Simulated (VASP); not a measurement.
# CsBr (Pm-3m) in VASP: single point with r2SCAN

Aim: the single point of CsBr with r2SCAN.

Program: VASP 6.6.1. These are calculated values, not measurements. Logs are shortened: lines on timing, memory, paths and dates and some standing lists are left out, and cuts for length are marked.

### 1 The cell of the first run

It takes space group Pm-3m (No. 221, cubic). Conventional cell: a = 4.323 Å, b = 4.323 Å, c = 4.323 Å, α = 90.00°, β = 90.00°, γ = 90.00°. Within 4.9 Å of Cs (site symmetry m-3m) lie 8 Br at 3.74 Å and 6 Cs at 4.32 Å. Within 4.9 Å of Br (site symmetry m-3m) lie 8 Cs at 3.74 Å and 6 Br at 4.32 Å.

### 2 Single point, r2SCAN

Contents of POSCAR:

```
CsBr
1.0
    4.3226054757      0.0000000000      0.0000000000
    0.0000000000      4.3226054757      0.0000000000
    0.0000000000      0.0000000000      4.3226054757
Cs Br
1 1
Direct
    0.0000000000      0.0000000000      0.0000000000
    0.5000000000      0.5000000000      0.5000000000
```

Contents of INCAR.step1:

```
PREC     = Accurate       # precision mode
ENCUT    = 550            # plane-wave cutoff, eV
ISMEAR   = 0              # smearing method
SIGMA    = 0.02           # smearing width, eV
LREAL    = False          # projectors in reciprocal space
LASPH    = True           # aspherical terms in the spheres
NELM     = 120            # most SCF steps
NBANDS   = 15             # bands
GGA      = PE             # functional
ALGO     = Normal         # electronic algorithm
EDIFF    = 1E-5           # SCF threshold, eV
LWAVE    = True           # write WAVECAR
LCHARG   = False          # write CHGCAR
GGA_COMPAT= False
```

Contents of INCAR.step2:

```
PREC     = Accurate       # precision mode
ENCUT    = 550            # plane-wave cutoff, eV
EDIFF    = 1E-6           # SCF threshold, eV
ISMEAR   = 0              # smearing method
SIGMA    = 0.02           # smearing width, eV
LREAL    = False          # projectors in reciprocal space
LASPH    = True           # aspherical terms in the spheres
NELM     = 120            # most SCF steps
ALGO     = Normal         # electronic algorithm
ISIF     = 2              # what is computed and relaxed
LWAVE    = False          # write WAVECAR
LCHARG   = False          # write CHGCAR
METAGGA  = R2SCAN         # meta-GGA
LMIXTAU  = True         
NBANDS   = 15             # bands
ISTART   = 1            
GGA_COMPAT= False
```

Contents of KPOINTS:

```
Automatic mesh
0
Gamma
  9 9 9
```

Potentials or basis: VASP PAW PBE potentials, release 64 (Cs_sv, Br).

Command:

```console
$ cat potpaw_PBE.64/Cs_sv/POTCAR potpaw_PBE.64/Br/POTCAR > POTCAR
$ cp INCAR.step1 INCAR
$ mpirun -np 1 vasp_std > vasp.out
$ cp INCAR.step2 INCAR
$ mpirun -np 1 vasp_std > vasp.out
```

OUTCAR:

```text
PREC = Accurate
   ENCUT = 550
   EDIFF = 1E-6
   ISMEAR = 0
   LREAL = False
   LASPH = True
   NELM = 120
   ISIF = 2
   METAGGA = R2SCAN
   ISTART = 1

 ion  position               nearest neighbor table
   1  0.000  0.000  0.000-
   2  0.500  0.500  0.500-

  LATTYP: Found a simple cubic cell.
 ALAT       =     4.3226054757

  Lattice vectors:

 A1 = (   4.3226054757,   0.0000000000,   0.0000000000)
 A2 = (   0.0000000000,   4.3226054757,   0.0000000000)
 A3 = (   0.0000000000,   0.0000000000,   4.3226054757)

Analysis of symmetry for initial positions (statically):
=====================================================================
 Subroutine PRICEL returns:
 Original cell was already a primitive cell.

 Routine SETGRP: Setting up the symmetry group for a
 simple cubic supercell.

 Subroutine GETGRP returns: Found 48 space group operations
 (whereof 48 operations were pure point group operations)
 out of a pool of 48 trial point group operations.

The static configuration has the point symmetry O_h .

Analysis of symmetry for dynamics (positions and initial velocities):
=====================================================================
 Subroutine PRICEL returns:
 Original cell was already a primitive cell.

 Routine SETGRP: Setting up the symmetry group for a
 simple cubic supercell.

 Subroutine GETGRP returns: Found 48 space group operations
 (whereof 48 operations were pure point group operations)
 out of a pool of 48 trial point group operations.

The dynamic configuration has the point symmetry O_h .

 Subroutine INISYM returns: Found 48 space group operations
 (whereof 48 operations are pure point group operations),
 and found     1 'primitive' translations

----------------------------------------------------------------------------------------

                                     Primitive cell

  volume of cell :      80.7675

  direct lattice vectors                    reciprocal lattice vectors
     4.322605476  0.000000000  0.000000000     0.231341955  0.000000000  0.000000000
     0.000000000  4.322605476  0.000000000     0.000000000  0.231341955  0.000000000
     0.000000000  0.000000000  4.322605476     0.000000000  0.000000000  0.231341955

  length of vectors
     4.322605476  4.322605476  4.322605476     0.231341955  0.231341955  0.231341955

  position of ions in fractional coordinates (direct lattice)
     0.000000000  0.000000000  0.000000000
     0.500000000  0.500000000  0.500000000

  ion indices of the primitive-cell ions
   primitive index   ion index
                 1           1
                 2           2

----------------------------------------------------------------------------------------

 KPOINTS: Automatic mesh

Automatic generation of k-mesh.
 Grid dimensions read from file:
 generate k-points for:    9    9    9

 Generating k-lattice:

  Cartesian coordinates                     Fractional coordinates (reciprocal lattice)
     0.025704662  0.000000000  0.000000000     0.111111111  0.000000000  0.000000000
     0.000000000  0.025704662  0.000000000     0.000000000  0.111111111  0.000000000
     0.000000000  0.000000000  0.025704662     0.000000000  0.000000000  0.111111111

  Length of vectors
     0.025704662  0.025704662  0.025704662

  Shift w.r.t. Gamma in fractional coordinates (k-lattice)
     0.000000000  0.000000000  0.000000000

 Subroutine IBZKPT returns following result:
 ===========================================

 Found     35 irreducible k-points:

 Following reciprocal coordinates:
            Coordinates               Weight
  0.000000  0.000000  0.000000      1.000000
  0.111111  0.000000  0.000000      6.000000
  0.222222  0.000000  0.000000      6.000000
  0.333333  0.000000  0.000000      6.000000
  0.444444  0.000000  0.000000      6.000000
  0.111111  0.111111  0.000000     12.000000
[... 16 lines left out ...]
  0.333333  0.333333  0.111111     24.000000
  0.444444  0.333333  0.111111     48.000000
 [... further k-points ...]
   k-points           NKPTS =     35   k-points in BZ     NKDIM =     35   number of bands    NBANDS=     15
   number of dos      NEDOS =    301   number of ions     NIONS =      2
   total plane-waves  NPLWV =  46656
   dimension x,y,z NGX =    36 NGY =   36 NGZ =   36
   dimension x,y,z NGXF=    72 NGYF=   72 NGZF=   72
   ions per type =               1   1
   NGX,Y,Z   is equivalent  to a cutoff of  13.85, 13.85, 13.85 a.u.
   NGXF,Y,Z  is equivalent  to a cutoff of  27.69, 27.69, 27.69 a.u.
 SYSTEM =  unknown system
   PREC   = accura    normal or accurate (medium, high low for compatibility)
   ISTART =      1    job   : 0-new  1-cont  2-samecut
   ICHARG =      0    charge: 1-file 2-atom 10-const
   ISPIN  =      1    spin polarized calculation?
   LNONCOLLINEAR =      F non collinear calculations
   LSORBIT =      F    spin-orbit coupling
   LASPH  =      T    aspherical Exc in radial PAW
   ENCUT  =  550.0 eV  40.42 Ry    6.36 a.u.   8.27  8.27  8.27*2*pi/ulx,y,z
   NELM   =    120;   NELMIN=  2; NELMDL=  0     # of ELM steps
   EDIFF  = 0.1E-05   stopping-criterion for ELM
   LREAL  =      F    real-space projection
[... 7 lines left out ...]
   TEBEG  =    0.0;   TEEND  =   0.0 temperature during run
   PSTRESS=    0.0 pullay stress
   NELECT =      16.0000    total number of electrons
   NUPDOWN=      -1.0000    fix difference up-down
   EMIN   =  10.00;   EMAX   =-10.00  energy-range for DOS
   EFERMI =   0.00;   METHOD = LEGACY
   ISMEAR =     0;   SIGMA  =   0.02  broadening in eV -4-tet -1-fermi 0-gaus
   EFERMI_NEDOS =   21; number of points for ismear=-14 and -15
   IALGO  =     38    algorithm
   IMIX   =      4    mixing-type and parameters
     AMIX     =   0.40;   BMIX     =  1.00
     AMIX_MAG =   1.60;   BMIX_MAG =  1.00
  volume/ion in A,a.u.               =      40.38       272.52
  Fermi-wavevector in a.u.,A,eV,Ry     =   0.954339  1.803439 12.391675  0.910762
  Thomas-Fermi vector in A             =   2.083076
   LORBIT       =      0    0 simple, 1 ext, 2 COOP (PROOUT), +10 PAW based schemes
   METAGGA = R2SCAN    functional components
   LHFCALC =     F    Hartree Fock is set to
   AEXX    =    0.0000 exact exchange contribution
   IVDW    =     0    specifies the selected vdW correction
   LEPSILON=     F    determine dielectric tensor
   LRPA    =     F    only Hartree local field effects (RPA)
 non-spin polarized calculation
 Gauss-broadening in eV      SIGMA  =   0.02
  energy-cutoff  :      550.00
  volume of cell :       80.77
 maximum number of plane-waves:      2385
 NGX is ok and might be reduce to    36

 number of electron      16.0000003 magnetization

 Free energy of the ion-electron system (eV)
  ---------------------------------------------------
  ext. energy  EPLUGINS =         0.00000000
  ---------------------------------------------------
  free energy    TOTEN  =       -42.32548280 eV

  energy without entropy =      -42.32548280  energy(sigma->0) =      -42.32548280

 E-fermi :  -0.6807     XC(G=0):  -8.3426

 val. band max:       -0.7898479024   @ k =   0.0000   0.0000   0.0000
 cond. band min:       4.3922059784   @ k =   0.0000   0.0000   0.0000
 fundamental gap:      5.1820538808
 Fermi energy:        -0.6806906676

 k-point     1 :       0.0000    0.0000    0.0000
  band No.  band energies     occupation
      1     -21.1272      2.00000
      2     -13.5536      2.00000
      3      -7.3549      2.00000
      4      -7.3549      2.00000
      5      -7.3549      2.00000
      6      -0.7898      2.00000
      7      -0.7898      2.00000
      8      -0.7898      2.00000
      9       4.3922      0.00000
     10       4.6404      0.00000
     11       4.6404      0.00000
     12       8.9586      0.00000
     13       8.9586      0.00000
     14       8.9586      0.00000
     15      11.8769      0.00000

 k-point     2 :       0.1111    0.0000    0.0000
  band No.  band energies     occupation
      1     -21.1213      2.00000
      2     -13.5548      2.00000
      3      -7.4017      2.00000
      4      -7.3438      2.00000
      5      -7.3438      2.00000
      6      -0.9743      2.00000
      7      -0.8111      2.00000
      8      -0.8111      2.00000
      9       4.6880      0.00000
     10       4.7206      0.00000
     11       4.9179      0.00000
     12       8.8804      0.00000
     13       8.8804      0.00000
     14       9.0226      0.00000
     15      11.1315      0.00000

 k-point     3 :       0.2222    0.0000    0.0000
  band No.  band energies     occupation
      1     -21.1062      2.00000
      2     -13.5584      2.00000
      3      -7.5142      2.00000
      4      -7.3152      2.00000
      5      -7.3152      2.00000
      6      -1.3822      2.00000
      7      -0.8657      2.00000
      8      -0.8657      2.00000
      9       4.9510      0.00000
     10       5.4319      0.00000
     11       5.6601      0.00000
     12       8.7419      0.00000
     13       8.7419      0.00000
     14       9.2012      0.00000
     15       9.9498      0.00000

 k-point     4 :       0.3333    0.0000    0.0000
  band No.  band energies     occupation
      1     -21.0890      2.00000
      2     -13.5634      2.00000
      3      -7.6327      2.00000
      4      -7.2820      2.00000
      5      -7.2820      2.00000
      6      -1.7771      2.00000
      7      -0.9296      2.00000
      8      -0.9296      2.00000
      9       5.2877      0.00000
     10       6.3125      0.00000
     11       6.6496      0.00000
     12       8.6755      0.00000
     13       8.6755      0.00000
     14       8.9141      0.00000
     15       9.4441      0.00000
[... 307 lines left out ...]
 k-point    22 :       0.4444    0.2222    0.1111
  band No.  band energies     occupation
      1     -21.0547      2.00000
      2     -13.5116      2.00000
      3      -7.7845      2.00000
      4      -7.5318      2.00000
      5      -7.3105      2.00000
      6      -1.7021      2.00000
      7      -1.2310      2.00000
      8      -0.9357      2.00000
      9       5.9163      0.00000
     10       6.3501      0.00000
     11       7.1137      0.00000
     12       7.7750      0.00000
     13       8.2802      0.00000
     14       9.1183      0.00000
     15      10.3890      0.00000

 k-point    23 :       0.3333    0.3333    0.1111
  band No.  band energies     occupation
      1     -21.0499      2.00000
      2     -13.4936      2.00000
      3      -7.7604      2.00000
      4      -7.6716      2.00000
      5      -7.3028      2.00000
      6      -1.5268      2.00000
      7      -1.3041      2.00000
      8      -0.9669      2.00000
      9       5.7265      0.00000
     10       6.1278      0.00000
     11       7.3782      0.00000
     12       7.7478      0.00000
     13       8.0644      0.00000
     14       8.8788      0.00000
     15      10.8397      0.00000

 k-point    24 :       0.4444    0.3333    0.1111
  band No.  band energies     occupation
      1     -21.0400      2.00000
      2     -13.4757      2.00000
      3      -7.8358      2.00000
      4      -7.7366      2.00000
      5      -7.2861      2.00000
      6      -1.5415      2.00000
      7      -1.3498      2.00000
      8      -0.9408      2.00000
      9       5.6181      0.00000
     10       5.9278      0.00000
     11       7.3186      0.00000
     12       7.4943      0.00000
     13       8.6460      0.00000
     14       9.7746      0.00000
     15      11.0036      0.00000

 [... further k-points ...]

------------------------ aborting loop because EDIFF is reached ----------------------------------------

  FORCE on cell =-STRESS in cart. coord.  units (eV):
  Direction    XX          YY          ZZ          XY          YZ          ZX
  --------------------------------------------------------------------------------------
  -------------------------------------------------------------------------------------
  Total        0.0297027      0.0297027      0.0297027      0.0000000      0.0000000      0.0000000
  in kB        0.5892091      0.5892091      0.5892091      0.0000000      0.0000000      0.0000000
  external PRESSURE =       0.5892091 kB  Pullay stress =       0.0000000 kB

 VOLUME and BASIS-vectors are now :
 -----------------------------------------------------------------------------
  energy-cutoff  :      550.00
  volume of cell :       80.77
      direct lattice vectors                 reciprocal lattice vectors
     4.322605476  0.000000000  0.000000000     0.231341955  0.000000000  0.000000000
     0.000000000  4.322605476  0.000000000     0.000000000  0.231341955  0.000000000
     0.000000000  0.000000000  4.322605476     0.000000000  0.000000000  0.231341955

 POSITION                                       TOTAL-FORCE (eV/Angst)
 -----------------------------------------------------------------------------------
      0.00000      0.00000      0.00000         0.000000      0.000000      0.000000
      2.16130      2.16130      2.16130         0.000000      0.000000      0.000000
 -----------------------------------------------------------------------------------
    total drift:                                0.000000      0.000000      0.000000

  FREE ENERGIE OF THE ION-ELECTRON SYSTEM (eV)
  ---------------------------------------------------
  free  energy   TOTEN  =       -42.3254827978 eV

  energy  without entropy=      -42.3254827978  energy(sigma->0) =      -42.32548280
```

Run time: 2 min. Hardware: 1 thread of Intel Xeon 8259CL, shared host; peak memory 0.24 GiB.

Results:

- Free energy: -42.3255 eV
- Pressure: 0.1 GPa
- Band gap on the k mesh: 5.18 eV

Caveat: the PAW data sets were made with another functional, which shifts forces and pressure a little; spin-orbit coupling is left out, which moves the levels of the heavy elements; an odd mesh through Γ misses points on the zone boundary, where band edges can lie.
